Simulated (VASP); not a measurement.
# MoS2 in VASP: single point with HSE06

Aim: the single point of MoS2 with HSE06.

All numbers are computed with VASP 6.6.1; they aren't measurements. Logs are shortened: lines on timing, memory, paths and dates and some standing lists are left out, and cuts for length are marked.

## Step 1: The cell of the first run

The cell holds a slab with vacuum, 3 atoms: a = 3.248 Å, b = 3.200 Å, c = 30.573 Å, α = 90.00°, β = 90.00°, γ = 120.49°.

## Step 2: Single point, HSE06 (uniaxial x strain +2.0%)

Contents of POSCAR:

```
MoS2
1.0
    3.2475473111      0.0000000000      0.0000000000
   -1.6237736555      2.7573122269      0.0000000000
    0.0000000000      0.0000000000     30.5725179208
Mo S
1 2
Direct
    0.3326505390      0.6653010781      0.2943820337
    0.6670080638      0.3340161276      0.3448273977
    0.6670080638      0.3340161276      0.2439366697
```

Contents of INCAR.step1:

```
PREC     = Accurate       # precision mode
ENCUT    = 520            # plane-wave cutoff, eV
EDIFF    = 1E-5           # SCF threshold, eV
ISMEAR   = 0              # smearing method
SIGMA    = 0.01           # smearing width, eV
LREAL    = False          # projectors in reciprocal space
LASPH    = True           # aspherical terms in the spheres
NELM     = 60             # most SCF steps
ALGO     = Normal         # electronic algorithm
ISIF     = 2              # what is computed and relaxed
LWAVE    = True           # write WAVECAR
LCHARG   = False          # write CHGCAR
LDIPOL   = True         
IDIPOL   = 3            
DIPOL    = 0.5 0.5 0.294
NBANDS   = 20             # bands
GGA      = PE             # functional
```

Contents of INCAR.step2:

```
PREC     = Accurate       # precision mode
ENCUT    = 520            # plane-wave cutoff, eV
EDIFF    = 1E-6           # SCF threshold, eV
ISMEAR   = 0              # smearing method
SIGMA    = 0.01           # smearing width, eV
LREAL    = False          # projectors in reciprocal space
LASPH    = True           # aspherical terms in the spheres
NELM     = 60             # most SCF steps
ALGO     = Normal         # electronic algorithm
ISIF     = 2              # what is computed and relaxed
LWAVE    = False          # write WAVECAR
LCHARG   = False          # write CHGCAR
LDIPOL   = True         
IDIPOL   = 3            
DIPOL    = 0.5 0.5 0.294
GGA      = PE             # functional
LHFCALC  = True           # exact exchange
HFSCREEN = 0.2079         # screening, 1/A
PRECFOCK = Normal       
NBANDS   = 20             # bands
ISTART   = 1
```

Contents of KPOINTS:

```
regular mesh
0
Gamma
  6 6 1
```

Potentials or basis: VASP PAW PBE potentials, release 64 (Mo_sv, S).

On the command line:

```sh
> cat potpaw_PBE.64/Mo_sv/POTCAR potpaw_PBE.64/S/POTCAR > POTCAR
> cp INCAR.step1 INCAR
> mpirun -np 1 vasp_std > vasp.out
> cp INCAR.step2 INCAR
> mpirun -np 1 vasp_std > vasp.out
```

OUTCAR:

```text
PREC = Accurate
   ENCUT = 520
   EDIFF = 1E-6
   ISMEAR = 0
   LREAL = False
   LASPH = True
   NELM = 60
   ISIF = 2
   GGA = PE
   LHFCALC = True
   HFSCREEN = 0.2079
   PRECFOCK = Normal
   ISTART = 1

 ion  position               nearest neighbor table
   1  0.333  0.665  0.294-   2 2.40   3 2.40   2 2.42   3 2.42   2 2.42   3 2.42
   2  0.667  0.334  0.345-   1 2.40   1 2.42   1 2.42
   3  0.667  0.334  0.244-   1 2.40   1 2.42   1 2.42

  Warning from LATTYP: Monoclinic adjustment (A1->A3, A2->A1, A3->A2)!
  LATTYP: Found a base centered orthorhombic cell.
 ALAT       =     3.2475473111
 B/A-ratio  =     1.6980890270
 C/A-ratio  =     9.4140331124

  Lattice vectors:

 A1 = (   1.6237736555,  -2.7573122269,   0.0000000000)
 A2 = (   1.6237736556,   2.7573122269,   0.0000000000)
 A3 = (   0.0000000000,   0.0000000000,  30.5725179208)

Analysis of symmetry for initial positions (statically):
=====================================================================
 Subroutine PRICEL returns:
 Original cell was already a primitive cell.

 Routine SETGRP: Setting up the symmetry group for a
 base centered orthorhombic supercell.

 Subroutine GETGRP returns: Found  4 space group operations
 (whereof  2 operations were pure point group operations)
 out of a pool of  8 trial point group operations.

The static configuration has the point symmetry C_1h.
 The point group associated with its full space group is C_2v.

Analysis of symmetry for dynamics (positions and initial velocities):
=====================================================================
 Subroutine PRICEL returns:
 Original cell was already a primitive cell.

 Routine SETGRP: Setting up the symmetry group for a
 base centered orthorhombic supercell.

 Subroutine GETGRP returns: Found  4 space group operations
 (whereof  2 operations were pure point group operations)
 out of a pool of  8 trial point group operations.

The dynamic configuration has the point symmetry C_1h.
 The point group associated with its full space group is C_2v.

 Subroutine INISYM returns: Found  4 space group operations
 (whereof  2 operations are pure point group operations),
 and found     1 'primitive' translations

----------------------------------------------------------------------------------------

                                     Primitive cell

  volume of cell :     273.7617

  direct lattice vectors                    reciprocal lattice vectors
     3.247547311  0.000000000  0.000000000     0.307924690  0.181336011  0.000000000
    -1.623773655  2.757312227  0.000000000     0.000000000  0.362672022  0.000000000
[... 91 lines left out ...]
   EFERMI_NEDOS =   21; number of points for ismear=-14 and -15
   IALGO  =     38    algorithm
   IMIX   =      1    mixing-type and parameters
     AMIX     =   0.40;   BMIX     =  1.00
     AMIX_MAG =   1.60;   BMIX_MAG =  1.00
  volume/ion in A,a.u.               =      91.25       615.81
  Fermi-wavevector in a.u.,A,eV,Ry     =   0.746922  1.411477  7.590581  0.557892
  Thomas-Fermi vector in A             =   1.842856
   LORBIT       =      0    0 simple, 1 ext, 2 COOP (PROOUT), +10 PAW based schemes
   GGA     = PE    functional components
   LHFCALC =     T    Hartree Fock is set to
   PRECFOCK=normal    Normal, Fast or Accurate (Low or Medium for compatibility)
   ENCUT4O =  -1.0   cutoff for four orbital integrals eV
   NKREDX  =     1    reduce k-point grid by
   NKREDY  =     1    reduce k-point grid by
   NKREDZ  =     1    reduce k-point grid by
   AEXX    =    0.2500 exact exchange contribution
   HFSCREEN=    0.2079 screening length (either q_TF or 0.3 A-1)
   HFSCREENC=   0.2079 screening length for correlation (either q_TF or 0.3 A-1)
   ENCUTFOCK=  -1.0 apply spherical cutoff to Coloumb kernel
   IVDW    =     0    specifies the selected vdW correction
   LEPSILON=     F    determine dielectric tensor
   LRPA    =     F    only Hartree local field effects (RPA)
 non-spin polarized calculation
 Gauss-broadening in eV      SIGMA  =   0.01
  energy-cutoff  :      520.00
  volume of cell :      273.76
 maximum number of plane-waves:      7436
  NGX = 20; NGY = 18; NGZ =180

 number of electron      26.0000001 magnetization

 dipolmoment           0.000000      0.000000     -0.000005 electrons x Angstroem

 Free energy of the ion-electron system (eV)
  ---------------------------------------------------
  ext. energy  EPLUGINS =         0.00000000
  ---------------------------------------------------
  free energy    TOTEN  =       -26.12836147 eV

  energy without entropy =      -26.12836147  energy(sigma->0) =      -26.12836147

 E-fermi :  -3.6544     XC(G=0):  -2.0332

 val. band max:       -3.7736916971   @ k =   0.0000   0.0000   0.0000
 cond. band min:      -1.9104148871   @ k =   0.3333   0.3333   0.0000
 fundamental gap:      1.8632768100
 Fermi energy:        -3.6543732842

 k-point     1 :       0.0000    0.0000    0.0000
  band No.  band energies     occupation
      1     -68.7976      2.00000
      2     -41.4976      2.00000
      3     -41.3106      2.00000
      4     -41.2806      2.00000
      5     -19.4975      2.00000
      6     -18.0025      2.00000
[... 288 lines left out ...]
     19       4.8763      0.00000
     20       5.2908      0.00000

------------------------ aborting loop because EDIFF is reached ----------------------------------------

 vacuum level on the upper side and lower side of the slab       (xc-potential included)         0.001         0.001

  FORCE on cell =-STRESS in cart. coord.  units (eV):
  Direction    XX          YY          ZZ          XY          YZ          ZX
  --------------------------------------------------------------------------------------
  -------------------------------------------------------------------------------------
  Total       -2.8816474     -1.8254049     -1.0634297     -0.0000000      0.0000000      0.0000000
  in kB      -16.8647060    -10.6830963     -6.2236726     -0.0000000      0.0000000      0.0000000
  external PRESSURE =     -11.2571583 kB  Pullay stress =       0.0000000 kB

 VOLUME and BASIS-vectors are now :
 -----------------------------------------------------------------------------
  energy-cutoff  :      520.00
  volume of cell :      273.76
      direct lattice vectors                 reciprocal lattice vectors
     3.247547311  0.000000000  0.000000000     0.307924690  0.181336011  0.000000000
    -1.623773655  2.757312227  0.000000000     0.000000000  0.362672022  0.000000000
     0.000000000  0.000000000 30.572517921     0.000000000  0.000000000  0.032709115

 POSITION                                       TOTAL-FORCE (eV/Angst)
 -----------------------------------------------------------------------------------
     -0.00000      1.83444      9.00000         0.000000      0.016308      0.000000
      1.62377      0.92099     10.54224        -0.000000     -0.008154     -0.332251
      1.62377      0.92099      7.45776        -0.000000     -0.008154      0.332251
 -----------------------------------------------------------------------------------
    total drift:                               -0.000000     -0.000144      0.000011

  FREE ENERGIE OF THE ION-ELECTRON SYSTEM (eV)
  ---------------------------------------------------
  free  energy   TOTEN  =       -26.1283614728 eV

  energy  without entropy=      -26.1283614728  energy(sigma->0) =      -26.12836147

 vacuum level on the upper side and lower side of the slab         2.506         2.506
```

OUTCAR.step1:

```text
PREC = Accurate
   ENCUT = 520
   EDIFF = 1E-5
   ISMEAR = 0
   LREAL = False
   LASPH = True
   NELM = 60
   ISIF = 2
   GGA = PE

[... 517 lines left out ...]
      1.62377      0.92099     10.54224         0.000000      0.006856      0.185521
      1.62377      0.92099      7.45776         0.000000      0.006856     -0.185521
 -----------------------------------------------------------------------------------
    total drift:                                0.000000     -0.000179      0.000135

  FREE ENERGIE OF THE ION-ELECTRON SYSTEM (eV)
  ---------------------------------------------------
  free  energy   TOTEN  =       -21.8361732968 eV

  energy  without entropy=      -21.8361732968  energy(sigma->0) =      -21.83617330

 vacuum level on the upper side and lower side of the slab         2.497         2.497
```

Wall time 2.2 h (1 thread of Intel Xeon 8259CL, shared host); peak memory 0.58 GiB.

Results:

```yaml
Free_energy: -26.1284 eV
Largest_force: 0.332 eV/Å
Band_gap_on_the_k_mesh: 1.86 eV (least direct gap 1.99 eV)
```

Forces on the atoms (eV/Å):
```
Mo   0.000  0.016  0.000
S    0.000 -0.008 -0.332
S    0.000 -0.008  0.332
```

Levels at points of the mesh, in eV from the valence-band top:
| k point | band 11 | band 12 | band 13 | band 14 | band 15 | band 16 |
| --- | --- | --- | --- | --- | --- | --- |
| (0.00, 0.00, 0.00) | -1.97 | -1.84 | 0.00 | 3.26 | 3.38 | 3.52 |
| (0.50, 0.00, 0.00) | -2.23 | -1.36 | -0.89 | 2.65 | 3.24 | 4.65 |
| (0.00, 0.50, 0.00) | -2.16 | -1.54 | -0.79 | 2.68 | 3.25 | 4.59 |

Caveat: the cell differs from its parent crystal (uniaxial x strain +2.0%); the PAW data sets were made with another functional, which shifts forces and pressure a little.
